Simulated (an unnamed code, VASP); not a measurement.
**Two plane-wave programs on Pt3C**

```
Pt C
1.0
     2.77040    0.00000    0.00000
    -1.38520    2.39924    0.00000
     0.00000    0.00000   21.55145
Pt C
3 1
Direct
  0.66667 0.33333 0.18560
  0.33333 0.66667 0.29120
  0.00000 0.00000 0.39679
  0.66667 0.33333 0.57636
```

Alike in both runs: task single point; functional PBEsol; k mesh 12 × 12 × 1; occupations gaussian, width 0.1 eV; collinear spin.

|  | VASP | unnamed code |
| --- | --- | --- |
| version | VASP 6.6.1 | unnamed code |
| potentials or method | VASP PAW PBE potentials, release 64 (Pt, C) | scalar-relativistic, plane waves, PAW |
| plane-wave cutoff (eV) | 520 | 420 |
| valence electrons in the cell | 34 | 58 |

|  | VASP | unnamed code | unnamed code less VASP |
| --- | --- | --- | --- |
| gap on the k mesh at the Fermi level (eV) | none | none | - |
| rms of the force components (eV/Å) | 0.077 | 0.079 | +0.0020 |
| net moment per atom (μB) | 0.01 | 0.05 | +0.034 |
| size of the moment on the site where the two differ most (μB) | 0.00 | 0.17 | +0.168 |

VASP's potentials were made for PBE, not for PBEsol, and the unnamed code warns of the same on its side. Site moments also hang on the region over which each program counts them. Atom by atom the forces differ by 0.006 eV/Å (rms over components). A gap of «none» marks a metal or a gap that the smearing closes. VASP's potentials hold 34 valence electrons a cell and the unnamed code's 58, so a difference there can come from the potentials and not from the codes. The unnamed code's warnings: seeded moment not kept.

Neither program's run includes spin-orbit coupling.

Time and hardware:

- unnamed code: 62 s of wall time on 1 thread of an Arm Neoverse V1, started by `dft run input.yaml --threads 1 --pin off --max-ram 3072MiB --backend cpu --events-out ev --progress --plain --runs-dir out`.

Each time is that of a single run on a shared host, so it is rough. A time includes anything else that the run computed. The unnamed code was a development build. These times show the scale of the cost.
